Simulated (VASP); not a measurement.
# AlN (P1) in VASP: relaxation of the atoms with PBEsol

Aim: the relaxation of the atoms of AlN with PBEsol.

All numbers are computed with VASP 6.6.1; they aren't measurements. Logs are shortened: lines on timing, memory, paths and dates and some standing lists are left out, and cuts for length are marked.

## (1) The cell of the first run

The typed cell holds 36 atoms: a = 7.343 Å, b = 7.343 Å, c = 7.343 Å, α = 79.00°, β = 79.00°, γ = 79.00°.

## (2) Relaxation of the atoms, PBEsol

INCAR reads:

```
SYSTEM = AlN
  PREC = Accurate
  ENCUT = 520
  EDIFF = 1E-6
  ISMEAR = 0
  SIGMA = 0.02
  LREAL = Auto
  LASPH = .TRUE.
  NELM = 100
  ALGO = Normal
  ISIF = 2
  LWAVE = .FALSE.
  LCHARG = .FALSE.
  GGA = PS
  IBRION = 2
  NSW = 45
  EDIFFG = -0.03
  LUSENCCL = .FALSE.
```

KPOINTS reads:

```
Automatic mesh
0
Gamma
  2 2 2
  0.5 0.5 0.5
```

POSCAR reads:

```
AlN
1.0
   -4.6706711528     -2.6966132474     -4.9836450158
    0.0000000000      5.3932264948     -4.9836450158
    4.6706711528     -2.6966132474     -4.9836450158
Al N
18 18
Direct
    0.2879006753      0.9486398943      0.2788107217
    0.2736805191      0.2760704130      0.9514633548
    0.9461659720      0.9436158641      0.6174990285
    0.2666170232      0.6183893459      0.6190317043
    0.9467804927      0.2777864213      0.2767949170
    0.6101807183      0.9491322637      0.9441229585
    0.9491557510      0.6043427712      0.9562284924
    0.6052235805      0.2859096745      0.6095748618
    0.6106465923      0.6135373725      0.2744763800
    0.2235805942      0.8849046958      0.8898417525
    0.2206957701      0.2337798395      0.5524402735
    0.8944915165      0.8886329977      0.2205473832
    0.2178638771      0.5529766538      0.2167857724
    0.9006266265      0.2323929443      0.8815966783
    0.5564063611      0.8943039482      0.5695388749
    0.8816804258      0.5549518601      0.5666887162
    0.5577194280      0.2266398157      0.2271417330
    0.5538962631      0.5546096580      0.8976821099
    0.1354740432      0.8157335310      0.1559845555
    0.1424344033      0.1518162902      0.8265422090
    0.8184172742      0.8137669844      0.4851463706
    0.1495461995      0.4785728695      0.4878211295
    0.8154620168      0.1505351025      0.1633771361
    0.4827600371      0.8157307370      0.8178431120
    0.8081624866      0.4809863068      0.8187141793
    0.4808067779      0.1492520832      0.4784328280
    0.4863694029      0.4774439982      0.1494104236
    0.4278384678      0.1009129481      0.0845441482
    0.4187448853      0.4379100855      0.7716908557
    0.0975256536      0.1029881185      0.4196108784
    0.4297392444      0.7595570405      0.4331384525
    0.0912244544      0.4324885316      0.0970163107
    0.7679206522      0.0984253014      0.7611791005
    0.0986708477      0.7622555184      0.7601614116
    0.7606427743      0.4194583103      0.4316614508
    0.7560903551      0.7598699688      0.1051389080
```

Potentials or basis: VASP PAW PBE potentials, release 64 (Al, N).

The run is started by

```sh
$ cat potpaw_PBE.64/Al/POTCAR potpaw_PBE.64/N/POTCAR > POTCAR
$ mpirun -np 1 vasp_std > vasp.out
```

OUTCAR:

```text
SYSTEM = AlN
   PREC = Accurate
   ENCUT = 520
   EDIFF = 1E-6
   ISMEAR = 0
   LREAL = Auto
   LASPH = .TRUE.
   NELM = 100
   ISIF = 2
   GGA = PS
   IBRION = 2
   NSW = 45
   EDIFFG = -0.03

 ion  position               nearest neighbor table
   1  0.288  0.949  0.279-  31 1.90  30 1.90  28 1.90  19 2.04  17 3.03   2 3.06   6 3.07   9 3.07
                            11 3.08  15 3.10  10 3.12  12 3.12   5 3.13   4 3.14  13 3.17   3 3.18
   2  0.274  0.276  0.951-  28 1.81  32 1.90  20 1.90  29 1.91  14 2.97  13 3.00   5 3.05   7 3.05
                             1 3.06  10 3.09  18 3.09   6 3.10  17 3.10  11 3.11   8 3.15   4 3.15
   3  0.946  0.944  0.617-  34 1.86  33 1.87  21 1.94  30 1.99   4 3.02  10 3.04  15 3.05  14 3.07
                            16 3.08   6 3.10  11 3.12  12 3.12   5 3.15   7 3.17   1 3.18   8 3.19
   4  0.267  0.618  0.619-  34 1.77  29 1.90  31 1.92  22 1.94  10 2.98   3 3.02  11 3.05  16 3.06
                             7 3.06  18 3.12   8 3.14   1 3.14  15 3.14   2 3.15  13 3.18   9 3.22
   5  0.947  0.278  0.277-  30 1.83  23 1.86  32 1.87  35 1.89  13 3.02   7 3.02   2 3.05  17 3.05
                            11 3.05  12 3.07  14 3.07  16 3.13   1 3.13   9 3.14   8 3.15   3 3.15
   6  0.610  0.949  0.944-  28 1.85  33 1.92  24 1.93  36 1.94  15 2.96   1 3.07  10 3.08  18 3.09
                             3 3.10  12 3.10   2 3.10  17 3.10   9 3.11   8 3.14  14 3.17   7 3.19
   7  0.949  0.604  0.956-  32 1.78  36 1.94  34 1.97  25 2.00  13 2.93  14 2.98   5 3.02  12 3.04
                             2 3.05   4 3.06  10 3.06   9 3.07  16 3.09  18 3.11   3 3.17   6 3.19
   8  0.605  0.286  0.610-  35 1.83  26 1.96  29 1.96  33 1.96  17 3.02  16 3.03  11 3.04  15 3.04
                            18 3.08   9 3.10   4 3.14   6 3.14  14 3.14   2 3.15   5 3.15   3 3.19
   9  0.611  0.614  0.274-  36 1.81  31 1.90  27 1.92  35 1.96  18 3.00  17 3.03   7 3.07   1 3.07
[... 23 lines left out ...]
  23  0.815  0.151  0.163-   5 1.86  17 1.86  12 1.89  14 2.05
  24  0.483  0.816  0.818-  15 1.81  10 1.87  18 1.90   6 1.93
[... 10 lines left out ...]
  35  0.761  0.419  0.432-   8 1.83   5 1.89  16 1.95   9 1.96
  36  0.756  0.760  0.105-   9 1.81  12 1.91   6 1.94   7 1.94

  LATTYP: Found a trigonal (rhomboedric) cell.
 ALAT       =     7.3432696850
 COS(alpha) =     0.1908861757

  Lattice vectors:

 A1 = (  -4.6706711528,  -2.6966132474,  -4.9836450158)
 A2 = (   0.0000000000,   5.3932264948,  -4.9836450158)
 A3 = (   4.6706711528,  -2.6966132474,  -4.9836450158)

Analysis of symmetry for initial positions (statically):
=====================================================================
 Subroutine PRICEL returns:
 Original cell was already a primitive cell.

 Routine SETGRP: Setting up the symmetry group for a
 trigonal (rhombohedral) supercell.

 Subroutine GETGRP returns: Found  1 space group operations
 (whereof  1 operations were pure point group operations)
 out of a pool of 12 trial point group operations.

The static configuration has the point symmetry C_1 .

Analysis of symmetry for dynamics (positions and initial velocities):
=====================================================================
 Subroutine PRICEL returns:
 Original cell was already a primitive cell.

 Routine SETGRP: Setting up the symmetry group for a
 trigonal (rhombohedral) supercell.

 Subroutine GETGRP returns: Found  1 space group operations
 (whereof  1 operations were pure point group operations)
 out of a pool of 12 trial point group operations.

The dynamic configuration has the point symmetry C_1 .

 Subroutine INISYM returns: Found  1 space group operations
 (whereof  1 operations are pure point group operations),
 and found     1 'primitive' translations

----------------------------------------------------------------------------------------

                                     Primitive cell

  volume of cell :     376.6139

  direct lattice vectors                    reciprocal lattice vectors
    -4.670671153 -2.696613247 -4.983645016    -0.107050996 -0.061805921 -0.066885449
     0.000000000  5.393226495 -4.983645016     0.000000000  0.123611843 -0.066885449
     4.670671153 -2.696613247 -4.983645016     0.107050996 -0.061805921 -0.066885449

  length of vectors
     7.343269685  7.343269685  7.343269685     0.140547326  0.140547326  0.140547326

  position of ions in fractional coordinates (direct lattice)
     0.287900675  0.948639894  0.278810722
     0.273680519  0.276070413  0.951463355
     0.946165972  0.943615864  0.617499028
     0.266617023  0.618389346  0.619031704
     0.946780493  0.277786421  0.276794917
     0.610180718  0.949132264  0.944122959
[... 28 lines left out ...]
     0.760642774  0.419458310  0.431661451
[... 68 lines left out ...]
            Coordinates               Weight
  0.250000  0.250000  0.250000      2.000000
 -0.250000  0.250000  0.250000      2.000000
  0.250000 -0.250000  0.250000      2.000000
  0.250000  0.250000 -0.250000      2.000000
   k-points           NKPTS =      4   k-points in BZ     NKDIM =      4   number of bands    NBANDS=     91
   number of dos      NEDOS =    301   number of ions     NIONS =     36
   total plane-waves  NPLWV = 175616
   dimension x,y,z NGX =    56 NGY =   56 NGZ =   56
   dimension x,y,z NGXF=   112 NGYF=  112 NGZF=  112
   ions per type =              18  18
   NGX,Y,Z   is equivalent  to a cutoff of  12.68, 12.68, 12.68 a.u.
   NGXF,Y,Z  is equivalent  to a cutoff of  25.36, 25.36, 25.36 a.u.
 SYSTEM =  AlN
   PREC   = accura    normal or accurate (medium, high low for compatibility)
   ISTART =      0    job   : 0-new  1-cont  2-samecut
   ICHARG =      2    charge: 1-file 2-atom 10-const
   ISPIN  =      1    spin polarized calculation?
   LNONCOLLINEAR =      F non collinear calculations
   LSORBIT =      F    spin-orbit coupling
   LASPH  =      T    aspherical Exc in radial PAW
   ENCUT  =  520.0 eV  38.22 Ry    6.18 a.u.  13.65 13.65 13.65*2*pi/ulx,y,z
   NELM   =    100;   NELMIN=  2; NELMDL= -5     # of ELM steps
   EDIFF  = 0.1E-05   stopping-criterion for ELM
   LREAL  =      T    real-space projection
   EDIFFG = -.3E-01   stopping-criterion for IOM
   NSW    =     45    number of steps for IOM
   IBRION =      2    ionic relax: 0-MD 1-quasi-New 2-CG
   NFREE  =      1    steps in history (QN), initial steepest desc. (CG)
   ISIF   =      2    stress and relaxation
   ISYM   =      2    0-nonsym 1-usesym 2-fastsym
   POTIM  = 0.5000    time-step for ionic-motion
   TEBEG  =    0.0;   TEEND  =   0.0 temperature during run
   PSTRESS=    0.0 pullay stress
   NELECT =     144.0000    total number of electrons
   NUPDOWN=      -1.0000    fix difference up-down
   EMIN   =  10.00;   EMAX   =-10.00  energy-range for DOS
   EFERMI =   0.00;   METHOD = LEGACY
   ISMEAR =     0;   SIGMA  =   0.02  broadening in eV -4-tet -1-fermi 0-gaus
   EFERMI_NEDOS =   21; number of points for ismear=-14 and -15
   IALGO  =     38    algorithm
   IMIX   =      4    mixing-type and parameters
     AMIX     =   0.40;   BMIX     =  1.00
     AMIX_MAG =   1.60;   BMIX_MAG =  1.00
  volume/ion in A,a.u.               =      10.46        70.60
  Fermi-wavevector in a.u.,A,eV,Ry     =   1.188220  2.245410 19.209617  1.411867
  Thomas-Fermi vector in A             =   2.324354
   LORBIT       =      0    0 simple, 1 ext, 2 COOP (PROOUT), +10 PAW based schemes
   GGA     = PS    functional components
   LHFCALC =     F    Hartree Fock is set to
   AEXX    =    0.0000 exact exchange contribution
   IVDW    =     0    specifies the selected vdW correction
   LEPSILON=     F    determine dielectric tensor
   LRPA    =     F    only Hartree local field effects (RPA)
 conjugate gradient relaxation of ions
 non-spin polarized calculation
 Gauss-broadening in eV      SIGMA  =   0.02
  energy-cutoff  :      520.00
  volume of cell :      376.61
 maximum number of plane-waves:     10147
 NGX is ok and might be reduce to    54

--------------------------------------- Ionic step        1  -------------------------------------------

 number of electron     144.0000000 magnetization

 Free energy of the ion-electron system (eV)
  ---------------------------------------------------
  ext. energy  EPLUGINS =         0.00000000
  ---------------------------------------------------
  free energy    TOTEN  =      -279.82610400 eV

  energy without entropy =     -279.82610400  energy(sigma->0) =     -279.82610400

------------------------ aborting loop because EDIFF is reached ----------------------------------------

  FORCE on cell =-STRESS in cart. coord.  units (eV):
  Direction    XX          YY          ZZ          XY          YZ          ZX
  --------------------------------------------------------------------------------------
  -------------------------------------------------------------------------------------
  Total        4.9956501      9.4008862     -2.7299307      3.4293774      0.3865181      1.0315169
  in kB       21.2523172     39.9929163    -11.6135744     14.5891354      1.6443117      4.3882426
  external PRESSURE =      16.5438864 kB  Pullay stress =       0.0000000 kB
[... 191 lines left out ...]
  FREE ENERGIE OF THE ION-ELECTRON SYSTEM (eV)
  ---------------------------------------------------
  free  energy   TOTEN  =      -281.5627718080 eV

  energy  without entropy=     -281.5627718080  energy(sigma->0) =     -281.56277181

[... ionic steps 4 to 11 ...]

--------------------------------------- Ionic step       12  -------------------------------------------

 number of electron     144.0000002 magnetization

------------------------ aborting loop because EDIFF is reached ----------------------------------------
[... 135 lines left out ...]
--------------------------------------- Ionic step       14  -------------------------------------------

 number of electron     144.0000002 magnetization

 Free energy of the ion-electron system (eV)
  ---------------------------------------------------
  ext. energy  EPLUGINS =         0.00000000
  ---------------------------------------------------
  free energy    TOTEN  =      -281.80586445 eV

  energy without entropy =     -281.80586445  energy(sigma->0) =     -281.80586445

 E-fermi :   5.9914     XC(G=0): -11.0991

 val. band max:        5.8316084253   @ k =   0.2500   0.2500  -0.2500
 cond. band min:      10.9759528566   @ k =   0.2500   0.2500  -0.2500
 fundamental gap:      5.1443444312
 Fermi energy:         5.9913963939

 k-point     1 :       0.2500    0.2500    0.2500
  band No.  band energies     occupation
      1      -8.8713      2.00000
      2      -7.8346      2.00000
      3      -7.8339      2.00000
      4      -7.8325      2.00000
      5      -7.3745      2.00000
      6      -7.3736      2.00000
[... 337 lines left out ...]
     83      12.5043      0.00000
     84      12.5055      0.00000
 [bands above 84 left out]

------------------------ aborting loop because EDIFF is reached ----------------------------------------

  FORCE on cell =-STRESS in cart. coord.  units (eV):
  Direction    XX          YY          ZZ          XY          YZ          ZX
  --------------------------------------------------------------------------------------
  -------------------------------------------------------------------------------------
  Total       -0.0380348     -0.0188427     -0.0498147      0.0121409     -0.0011601      0.0103008
  in kB       -0.1618061     -0.0801600     -0.2119201      0.0516492     -0.0049353      0.0438213
  external PRESSURE =      -0.1512954 kB  Pullay stress =       0.0000000 kB
[... 51 lines left out ...]
  FREE ENERGIE OF THE ION-ELECTRON SYSTEM (eV)
  ---------------------------------------------------
  free  energy   TOTEN  =      -281.8058644536 eV

  energy  without entropy=     -281.8058644536  energy(sigma->0) =     -281.80586445

 reached required accuracy - stopping structural energy minimisation
```

Run time: 9.2 min. Hardware: 1 × NVIDIA H100 80GB with 1 thread of AMD EPYC 7R13 (Zen 3), shared host; peak memory 1.4 GiB.

Results:

```
Free energy                  : -281.8059 eV
Energy gained by relaxing    : 55.0 meV/atom
Ionic steps                  : 14
Pressure after relaxing      : 0.0 GPa
Largest force after relaxing : 0.020 eV/Å
Band gap on the k mesh       : 5.14 eV
```

Forces in eV/Å, atoms in the order of the input:
```
Al   0.006 -0.001 -0.012
Al   0.005 -0.001  0.003
Al  -0.010  0.003  0.000
Al  -0.016  0.001  0.004
Al   0.003 -0.007 -0.014
Al   0.001  0.005  0.003
Al   0.004  0.006 -0.010
Al   0.006 -0.006  0.010
Al   0.005 -0.005 -0.003
Al   0.012 -0.004 -0.003
Al  -0.004 -0.010  0.011
Al   0.016  0.004  0.010
Al  -0.001  0.010 -0.011
Al  -0.001  0.002  0.009
Al   0.003  0.006 -0.006
Al  -0.014 -0.002  0.003
Al   0.013  0.001 -0.002
Al  -0.015  0.000 -0.011
N   -0.002  0.010  0.009
N    0.000 -0.007  0.000
N    0.003  0.003  0.004
N   -0.001  0.017 -0.009
N   -0.007  0.003  0.001
N   -0.001 -0.002  0.015
N   -0.012 -0.009 -0.007
N    0.004 -0.002  0.003
N   -0.003 -0.003  0.002
N    0.003 -0.011  0.001
N   -0.003 -0.001 -0.001
N   -0.002 -0.014 -0.001
N    0.000  0.004 -0.003
N    0.001 -0.003  0.005
N   -0.002  0.011 -0.009
N    0.010  0.000  0.008
N    0.012 -0.003  0.000
N   -0.010  0.007  0.000
```

Step by step:
| step | energy change (eV) | largest force (eV/Å) | pressure (GPa) |
| --- | --- | --- | --- |
| 1 | 0.0000 | 3.6029 | 1.65 |
| 2 | -1.1509 | 2.2116 | 0.67 |
| 3 | -1.7367 | 0.9871 | 0.10 |
| 4 | -1.9109 | 0.5069 | 0.01 |
| 5 | -1.9231 | 0.3956 | -0.01 |
| 6 | -1.9582 | 0.1561 | -0.02 |
| 7 | -1.9592 | 0.1822 | -0.02 |
| 8 | -1.9712 | 0.0997 | -0.02 |
| 9 | -1.9725 | 0.1108 | -0.02 |
| 10 | -1.9776 | 0.0628 | -0.02 |
| 11 | -1.9778 | 0.0642 | -0.02 |
| 12 | -1.9792 | 0.0433 | -0.01 |
| 13 | -1.9792 | 0.0422 | -0.01 |
| 14 | -1.9798 | 0.0195 | -0.02 |

Final structure:
```cif
data_structure
_symmetry_space_group_name_H-M 'P 1'
_symmetry_Int_Tables_number 1
_cell_length_a 7.3433
_cell_length_b 7.3433
_cell_length_c 7.3433
_cell_angle_alpha 78.995
_cell_angle_beta 78.995
_cell_angle_gamma 78.995
_cell_volume 376.61
loop_
_atom_site_label
_atom_site_type_symbol
_atom_site_fract_x
_atom_site_fract_y
_atom_site_fract_z
_atom_site_occupancy
Al1 Al 0.27677 0.94561 0.28019 1
Al2 Al 0.27679 0.27890 0.94686 1
Al3 Al 0.94343 0.94559 0.61366 1
Al4 Al 0.27663 0.61223 0.61366 1
Al5 Al 0.94333 0.27891 0.28010 1
Al6 Al 0.61020 0.94555 0.94707 1
Al7 Al 0.94334 0.61217 0.94689 1
Al8 Al 0.61023 0.27899 0.61355 1
Al9 Al 0.61005 0.61228 0.28021 1
Al10 Al 0.22135 0.89004 0.89128 1
Al11 Al 0.22123 0.22342 0.55804 1
Al12 Al 0.88817 0.88990 0.22470 1
Al13 Al 0.22110 0.55649 0.22482 1
Al14 Al 0.88785 0.22337 0.89141 1
Al15 Al 0.55463 0.88995 0.55803 1
Al16 Al 0.88768 0.55671 0.55819 1
Al17 Al 0.55463 0.22334 0.22463 1
Al18 Al 0.55421 0.55670 0.89150 1
N1 N 0.14964 0.81810 0.15293 1
N2 N 0.14938 0.15162 0.81957 1
N3 N 0.81621 0.81822 0.48628 1
N4 N 0.14928 0.48478 0.48640 1
N5 N 0.81610 0.15144 0.15293 1
N6 N 0.48288 0.81833 0.81967 1
N7 N 0.81574 0.48492 0.81970 1
N8 N 0.48285 0.15159 0.48622 1
N9 N 0.48264 0.48489 0.15301 1
N10 N 0.42721 0.09612 0.09730 1
N11 N 0.42714 0.42936 0.76400 1
N12 N 0.09379 0.09613 0.43061 1
N13 N 0.42716 0.76265 0.43075 1
N14 N 0.09384 0.42935 0.09728 1
N15 N 0.76055 0.09594 0.76409 1
N16 N 0.09392 0.76270 0.76408 1
N17 N 0.76059 0.42942 0.43056 1
N18 N 0.76060 0.76261 0.09751 1
```

Levels at points of the mesh, in eV from the valence-band top:
```csv
k point,band 69,band 70,band 71,band 72,band 73,band 74,band 75,band 76
"(0.25, 0.25, 0.25)",-0.37,-0.37,-0.10,-0.10,5.29,5.76,5.76,5.77
```

Caveat: the PAW data sets were made with another functional, which shifts forces and pressure a little; a shifted mesh leaves out Γ, where band edges can lie. A k mesh can miss the band edges.
